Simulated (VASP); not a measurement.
# ZrH2 in VASP: notebook

Runs on ZrH2. Level: PBE. Tasks: single point.

Program: VASP 6.6.1. These are calculated values, not measurements. Logs are shortened: lines on timing, memory, paths and dates and some standing lists are left out, and cuts for length are marked.

## 1. The cell of the first run

The cell holds a sheet with vacuum, 3 atoms: a = 2.769 Å, b = 7.226 Å, c = 23.800 Å, α = 90.00°, β = 90.00°, γ = 90.00°.

## 2. Single point, PBE

File INCAR:

```
PREC = Accurate
ENCUT = 520
EDIFF = 1E-7
ISMEAR = 0
SIGMA = 0.1
LREAL = False
LASPH = True
NELM = 60
ALGO = Normal
ISIF = 2
LWAVE = False
LCHARG = True
LDIPOL = True
IDIPOL = 3
DIPOL = 0.5 0.5 0.294
GGA = PE
LELF = True
LVHAR = True
LVACPOTAV = True
NBANDS = 14
```

File KPOINTS:

```
regular mesh
0
Gamma
  16 6 1
```

File POSCAR:

```
ZrH2
1.0
    2.7692209696      0.0000000000      0.0000000000
    0.0000000000      7.2256007051      0.0000000000
    0.0000000000      0.0000000000     23.8000000000
Zr H
1 2
Direct
    0.0000000000      0.0000000000      0.2941176471
    0.5000000000      0.2068241829      0.2941176471
    0.5000000000      0.7931758171      0.2941176471
```

Potentials or basis: VASP PAW PBE potentials, release 64 (Zr_sv, H).

Run with:

```console
$ cat potpaw_PBE.64/Zr_sv/POTCAR potpaw_PBE.64/H/POTCAR > POTCAR
$ mpirun -np 1 vasp_std > vasp.out
```

OUTCAR:

```text
PREC = Accurate
   ENCUT = 520
   EDIFF = 1E-7
   ISMEAR = 0
   LREAL = False
   LASPH = True
   NELM = 60
   ISIF = 2
   GGA = PE

 ion  position               nearest neighbor table
   1  0.000  0.000  0.294-   2 2.04   3 2.04   2 2.04   3 2.04
   2  0.500  0.207  0.294-   1 2.04   1 2.04
   3  0.500  0.793  0.294-   1 2.04   1 2.04

  LATTYP: Found a simple orthorhombic cell.
 ALAT       =     2.7692209696
 B/A-ratio  =     2.6092539326
 C/A-ratio  =     8.5944748582

  Lattice vectors:

 A1 = (   2.7692209696,   0.0000000000,   0.0000000000)
 A2 = (   0.0000000000,   7.2256007051,   0.0000000000)
 A3 = (   0.0000000000,   0.0000000000,  23.8000000000)

Analysis of symmetry for initial positions (statically):
=====================================================================
 Subroutine PRICEL returns:
 Original cell was already a primitive cell.

 Routine SETGRP: Setting up the symmetry group for a
 simple orthorhombic supercell.

 Subroutine GETGRP returns: Found  8 space group operations
 (whereof  4 operations were pure point group operations)
 out of a pool of  8 trial point group operations.

The static configuration has the point symmetry C_2v.
 The point group associated with its full space group is D_2h.

Analysis of symmetry for dynamics (positions and initial velocities):
=====================================================================
 Subroutine PRICEL returns:
 Original cell was already a primitive cell.

 Routine SETGRP: Setting up the symmetry group for a
 simple orthorhombic supercell.

 Subroutine GETGRP returns: Found  8 space group operations
 (whereof  4 operations were pure point group operations)
 out of a pool of  8 trial point group operations.

The dynamic configuration has the point symmetry C_2v.
 The point group associated with its full space group is D_2h.

 Subroutine INISYM returns: Found  8 space group operations
 (whereof  4 operations are pure point group operations),
 and found     1 'primitive' translations

----------------------------------------------------------------------------------------

                                     Primitive cell

  volume of cell :     476.2210

  direct lattice vectors                    reciprocal lattice vectors
     2.769220970  0.000000000  0.000000000     0.361112389  0.000000000  0.000000000
     0.000000000  7.225600705  0.000000000     0.000000000  0.138396798  0.000000000
     0.000000000  0.000000000 23.800000000     0.000000000  0.000000000  0.042016807

  length of vectors
     2.769220970  7.225600705 23.800000000     0.361112389  0.138396798  0.042016807

  position of ions in fractional coordinates (direct lattice)
     0.000000000  0.000000000  0.294117647
     0.500000000  0.206824183  0.294117647
     0.500000000  0.793175817  0.294117647

  ion indices of the primitive-cell ions
   primitive index   ion index
                 1           1
                 2           2
                 3           3

----------------------------------------------------------------------------------------

 KPOINTS: regular mesh

Automatic generation of k-mesh.
 Grid dimensions read from file:
 generate k-points for:   16    6    1

 Generating k-lattice:

  Cartesian coordinates                     Fractional coordinates (reciprocal lattice)
     0.022569524  0.000000000  0.000000000     0.062500000  0.000000000  0.000000000
     0.000000000  0.023066133  0.000000000     0.000000000  0.166666667  0.000000000
     0.000000000  0.000000000  0.042016807     0.000000000  0.000000000  1.000000000

  Length of vectors
     0.022569524  0.023066133  0.042016807

  Shift w.r.t. Gamma in fractional coordinates (k-lattice)
     0.000000000  0.000000000  0.000000000

 Subroutine IBZKPT returns following result:
 ===========================================

 Found     36 irreducible k-points:

 Following reciprocal coordinates:
            Coordinates               Weight
  0.000000  0.000000  0.000000      1.000000
  0.062500  0.000000  0.000000      2.000000
  0.125000  0.000000  0.000000      2.000000
  0.187500  0.000000  0.000000      2.000000
  0.250000  0.000000  0.000000      2.000000
  0.312500  0.000000  0.000000      2.000000
[... 16 lines left out ...]
  0.250000  0.333333  0.000000      4.000000
  0.312500  0.333333  0.000000      4.000000
 [... further k-points ...]
   k-points           NKPTS =     36   k-points in BZ     NKDIM =     36   number of bands    NBANDS=     14
   number of dos      NEDOS =    301   number of ions     NIONS =      3
   total plane-waves  NPLWV = 233280
   dimension x,y,z NGX =    24 NGY =   54 NGZ =  180
   dimension x,y,z NGXF=    48 NGYF=  108 NGZF=  360
   ions per type =               1   2
   NGX,Y,Z   is equivalent  to a cutoff of  14.41, 12.42, 12.57 a.u.
   NGXF,Y,Z  is equivalent  to a cutoff of  28.82, 24.85, 25.15 a.u.
 SYSTEM =  unknown system
   PREC   = accura    normal or accurate (medium, high low for compatibility)
   ISTART =      0    job   : 0-new  1-cont  2-samecut
   ICHARG =      2    charge: 1-file 2-atom 10-const
   ISPIN  =      1    spin polarized calculation?
   LNONCOLLINEAR =      F non collinear calculations
   LSORBIT =      F    spin-orbit coupling
   LASPH  =      T    aspherical Exc in radial PAW
   ENCUT  =  520.0 eV  38.22 Ry    6.18 a.u.   5.15 13.43 44.25*2*pi/ulx,y,z
   NELM   =     60;   NELMIN=  2; NELMDL= -5     # of ELM steps
   EDIFF  = 0.1E-06   stopping-criterion for ELM
   LREAL  =      F    real-space projection
   EDIFFG = 0.1E-05   stopping-criterion for IOM
   NSW    =      0    number of steps for IOM
   IBRION =     -1    ionic relax: 0-MD 1-quasi-New 2-CG
   NFREE  =      0    steps in history (QN), initial steepest desc. (CG)
   ISIF   =      2    stress and relaxation
   ISYM   =      2    0-nonsym 1-usesym 2-fastsym
   POTIM  = 0.5000    time-step for ionic-motion
   TEBEG  =    0.0;   TEEND  =   0.0 temperature during run
   PSTRESS=    0.0 pullay stress
   NELECT =      14.0000    total number of electrons
   NUPDOWN=      -1.0000    fix difference up-down
   EMIN   =  10.00;   EMAX   =-10.00  energy-range for DOS
   EFERMI =   0.00;   METHOD = LEGACY
   ISMEAR =     0;   SIGMA  =   0.10  broadening in eV -4-tet -1-fermi 0-gaus
   EFERMI_NEDOS =   21; number of points for ismear=-14 and -15
   IALGO  =     38    algorithm
   IMIX   =      4    mixing-type and parameters
     AMIX     =   0.40;   BMIX     =  1.00
     AMIX_MAG =   1.60;   BMIX_MAG =  1.00
  volume/ion in A,a.u.               =     158.74      1071.23
  Fermi-wavevector in a.u.,A,eV,Ry     =   0.505260  0.954802  3.473396  0.255287
  Thomas-Fermi vector in A             =   1.515693
   LORBIT       =      0    0 simple, 1 ext, 2 COOP (PROOUT), +10 PAW based schemes
   GGA     = PE    functional components
   LHFCALC =     F    Hartree Fock is set to
   AEXX    =    0.0000 exact exchange contribution
   IVDW    =     0    specifies the selected vdW correction
   LEPSILON=     F    determine dielectric tensor
   LRPA    =     F    only Hartree local field effects (RPA)
 non-spin polarized calculation
 Gauss-broadening in eV      SIGMA  =   0.10
  energy-cutoff  :      520.00
  volume of cell :      476.22
 maximum number of plane-waves:     12884
 NGX is ok and might be reduce to    24
   NGX = 11   NGY = 27   NGZ = 89

 dipolmoment           0.000000      0.000000     -0.000004 electrons x Angstroem

 number of electron      14.0000000 magnetization

 dipolmoment           0.000000      0.000000      0.000001 electrons x Angstroem

 Free energy of the ion-electron system (eV)
  ---------------------------------------------------
  ext. energy  EPLUGINS =         0.00000000
  ---------------------------------------------------
  free energy    TOTEN  =       -13.20735943 eV

  energy without entropy =      -13.19960167  energy(sigma->0) =      -13.20348055

 E-fermi :  -3.1329     XC(G=0):  -1.4018

 val. band max:       -3.1367302883   @ k =   0.1250   0.1667   0.0000
 cond. band min:      -3.1298787525   @ k =   0.1250   0.3333   0.0000
 fundamental gap:      0.0068515358
 Fermi energy:        -3.1329456971

 k-point     1 :       0.0000    0.0000    0.0000
  band No.  band energies     occupation
      1     -52.5227      2.00000
      2     -30.7601      2.00000
      3     -30.6543      2.00000
      4     -29.3606      2.00000
      5      -8.3768      2.00000
      6      -5.7367      2.00000
      7      -4.1908      2.00000
      8      -3.3673      1.99908
      9      -2.7616      0.00000
     10      -1.7510      0.00000
     11       0.4329      0.00000
     12       0.7952      0.00000
     13       0.8142      0.00000
     14       0.9355      0.00000

 k-point     2 :       0.0625    0.0000    0.0000
  band No.  band energies     occupation
      1     -52.5142      2.00000
      2     -30.7524      2.00000
      3     -30.6449      2.00000
      4     -29.4325      2.00000
      5      -8.2571      2.00000
      6      -5.8091      2.00000
      7      -4.0389      2.00000
      8      -3.3105      1.98796
      9      -2.7148      0.00000
     10      -1.7920      0.00000
     11       0.5064      0.00000
     12       0.6139      0.00000
     13       0.7439      0.00000
     14       1.0105      0.00000
[... 343 lines left out ...]
      1     -52.4108      2.00000
      2     -30.6584      2.00000
      3     -30.5289      2.00000
      4     -30.2550      2.00000
      5      -6.7927      2.00000
      6      -6.7482      2.00000
      7      -2.9298      0.00407
      8      -2.5512      0.00000
      9      -2.1010      0.00000
     10      -1.9077      0.00000
     11       0.3108      0.00000
     12       0.8536      0.00000
     13       1.8927      0.00000
     14       2.3257      0.00000

 k-point    24 :       0.3125    0.3333    0.0000
  band No.  band energies     occupation
      1     -52.3672      2.00000
      2     -30.6188      2.00000
      3     -30.5726      2.00000
      4     -30.4799      2.00000
      5      -7.1422      2.00000
      6      -6.1094      2.00000
      7      -3.4737      2.00000
      8      -2.1548      0.00000
      9      -1.7887      0.00000
     10      -1.1246      0.00000
     11       0.7003      0.00000
     12       1.4077      0.00000
     13       2.3990      0.00000
     14       2.9766      0.00000

 [... further k-points ...]

------------------------ aborting loop because EDIFF is reached ----------------------------------------

 vacuum level on the upper side and lower side of the slab       (xc-potential included)        -0.124        -0.123

  FORCE on cell =-STRESS in cart. coord.  units (eV):
  Direction    XX          YY          ZZ          XY          YZ          ZX
  --------------------------------------------------------------------------------------
  -------------------------------------------------------------------------------------
  Total       -0.0121599     -0.0027112     -0.0325585      0.0000000      0.0000000      0.0000000
  in kB       -0.0409103     -0.0091215     -0.1095383      0.0000000      0.0000000      0.0000000
  external PRESSURE =      -0.0531900 kB  Pullay stress =       0.0000000 kB

 VOLUME and BASIS-vectors are now :
 -----------------------------------------------------------------------------
  energy-cutoff  :      520.00
  volume of cell :      476.22
      direct lattice vectors                 reciprocal lattice vectors
     2.769220970  0.000000000  0.000000000     0.361112389  0.000000000  0.000000000
     0.000000000  7.225600705  0.000000000     0.000000000  0.138396798  0.000000000
     0.000000000  0.000000000 23.800000000     0.000000000  0.000000000  0.042016807

 POSITION                                       TOTAL-FORCE (eV/Angst)
 -----------------------------------------------------------------------------------
      0.00000      0.00000      7.00000         0.000000      0.000000      0.000000
      1.38461      1.49443      7.00000         0.000000      0.004762     -0.000000
      1.38461      5.73117      7.00000         0.000000     -0.004762     -0.000000
 -----------------------------------------------------------------------------------
    total drift:                                0.000000     -0.000000     -0.000000

  FREE ENERGIE OF THE ION-ELECTRON SYSTEM (eV)
  ---------------------------------------------------
  free  energy   TOTEN  =       -13.2073594342 eV

  energy  without entropy=      -13.1996016654  energy(sigma->0) =      -13.20348055

 vacuum level on the upper side and lower side of the slab         0.683         0.683
```

It took 3.1 min on 1 thread of Intel Xeon 6975P-C (Granite Rapids), shared host; peak memory 0.64 GiB.

What came out:

```
Free energy                     : -13.2074 eV
Largest force                   : 0.005 eV/Å
Band gap on the k mesh          : zero (band 7 reaches -2.93 eV, above the bottom of band 8 at -3.37 eV)
Work function of the upper face : 3.82 eV
Work function of the lower face : 3.82 eV
```

Forces on the atoms (eV/Å):
```
Zr   0.000  0.000  0.000
H    0.000  0.005  0.000
H    0.000 -0.005  0.000
```

Levels at points of the mesh, in eV from the Fermi level:
| k point | band 3 | band 4 | band 5 | band 6 | band 7 | band 8 | band 9 | band 10 | band 11 | band 12 |
| --- | --- | --- | --- | --- | --- | --- | --- | --- | --- | --- |
| (0.00, 0.00, 0.00) | -27.52 | -26.23 | -5.24 | -2.60 | -1.06 | -0.23 | 0.37 | 1.38 | 3.57 | 3.93 |
| (0.50, 0.00, 0.00) | -27.42 | -27.27 | -4.60 | -1.56 | -1.15 | 1.55 | 1.94 | 2.09 | 6.50 | 6.63 |
| (0.00, 0.50, 0.00) | -27.52 | -26.23 | -5.20 | -2.75 | -0.99 | -0.22 | 0.33 | 1.51 | 3.95 | 4.06 |
| (0.50, 0.50, 0.00) | -27.42 | -27.27 | -4.61 | -1.51 | -1.15 | 1.57 | 1.93 | 2.13 | 6.07 | 6.07 |

## 3. Single point, PBE

File INCAR:

```
SYSTEM = ZrH2
PREC = Accurate
ENCUT = 520
EDIFF = 1E-6
ISMEAR = 0
SIGMA = 0.1
LREAL = .FALSE.
LASPH = .TRUE.
NELM = 80
ALGO = Normal
ISIF = 2
LWAVE = .FALSE.
LCHARG = .FALSE.
LDIPOL = .TRUE.
IDIPOL = 3
DIPOL = 0.5 0.5 0.294
GGA = PE
NBANDS = 14
```

File KPOINTS:

```
regular mesh
0
G
  16 6 1
  0 0 0
```

POSCAR is that of step 2.

Potentials or basis: VASP PAW PBE potentials, release 64 (Zr_sv, H).

Run with:

```console
$ cat potpaw_PBE.64/Zr_sv/POTCAR potpaw_PBE.64/H/POTCAR > POTCAR
$ mpirun -np 1 vasp_std > vasp.out
```

Wall time 3.1 min (1 thread of Intel Xeon 6975P-C (Granite Rapids), shared host); peak memory 0.63 GiB.

Results (log left out):

| Quantity | Value |
| --- | --- |
| Free energy | -13.2074 eV |
| Largest force | 0.005 eV/Å |
| Band gap on the k mesh | zero (band 7 reaches -2.93 eV, above the bottom of band 8 at -3.37 eV) |

Forces on the atoms (eV/Å):
```
Zr   0.000  0.000  0.000
H    0.000  0.005  0.000
H    0.000 -0.005  0.000
```

Levels at points of the mesh, in eV from the Fermi level:
| k point | band 4 | band 5 | band 6 | band 7 | band 8 | band 9 | band 10 | band 11 |
| --- | --- | --- | --- | --- | --- | --- | --- | --- |
| (0.00, 0.00, 0.00) | -26.23 | -5.24 | -2.60 | -1.06 | -0.23 | 0.37 | 1.38 | 3.56 |
| (0.50, 0.00, 0.00) | -27.27 | -4.60 | -1.56 | -1.15 | 1.55 | 1.94 | 2.09 | 6.50 |
| (0.00, 0.50, 0.00) | -26.23 | -5.20 | -2.75 | -0.99 | -0.22 | 0.33 | 1.51 | 3.95 |
| (0.50, 0.50, 0.00) | -27.27 | -4.61 | -1.51 | -1.15 | 1.57 | 1.93 | 2.13 | 6.07 |
